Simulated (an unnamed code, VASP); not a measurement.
One calculation of TiO, two programs

```
Ti O
1.0
     4.98909    0.00000    0.00000
    -2.49454    4.32068    0.00000
     0.00000    0.00000    2.87331
Ti O
3 3
Direct
  0.66667 0.33333 0.50000
  0.33333 0.66667 0.50000
  0.00000 0.00000 0.00000
  0.60556 0.60556 0.00000
  0.39444 0.00000 0.00000
  0.00000 0.39444 0.00000
```

Alike in both runs: task single point; functional PBEsol; k mesh 12 × 12 × 12; occupations gaussian, width 0.3 eV; no spin polarisation.

```csv
,VASP,unnamed code
version,VASP 6.6.1,unnamed code
potentials or method,"VASP PAW PBE potentials, release 64 (Ti_sv, O)","scalar-relativistic, plane waves, PAW"
plane-wave cutoff (eV),520,420
valence electrons in the cell,54,54
```

|  | VASP | unnamed code | unnamed code less VASP |
| --- | --- | --- | --- |
| gap on the k mesh at the Fermi level (eV) | none | none | - |
| pressure (GPa) | -4.9 | -5.7 | -0.73 |
| traceless stress, the component that is largest in VASP (GPa) | -1.11 | -1.06 | +0.050 |
| rms of the force components (eV/Å) | 0.012 | 0.016 | +0.0046 |

VASP's potentials were made for PBE, not for PBEsol. Atom by atom the forces differ by 0.005 eV/Å (rms over components). A gap of «none» marks a metal or a gap that the smearing closes.

Time and hardware:

|  | VASP | unnamed code |
| --- | --- | --- |
| wall time | not given | 41 s |
| run on | 1 core | 1 thread |
| processor | Intel Xeon 6975P-C (Granite Rapids) | Intel Xeon at 2.5 GHz (Skylake/Cascade Lake) |
| launch command | `mpirun -np 1 vasp_std > vasp.out` | `dft run input.yaml --threads 1 --pin off --max-ram 2560MiB --backend cpu --events-out ev --progress --plain --runs-dir out` |

Each time is that of a single run on a host shared with other jobs, which can slow it. A run may also have computed things that aren't shown. The unnamed code was a development build.
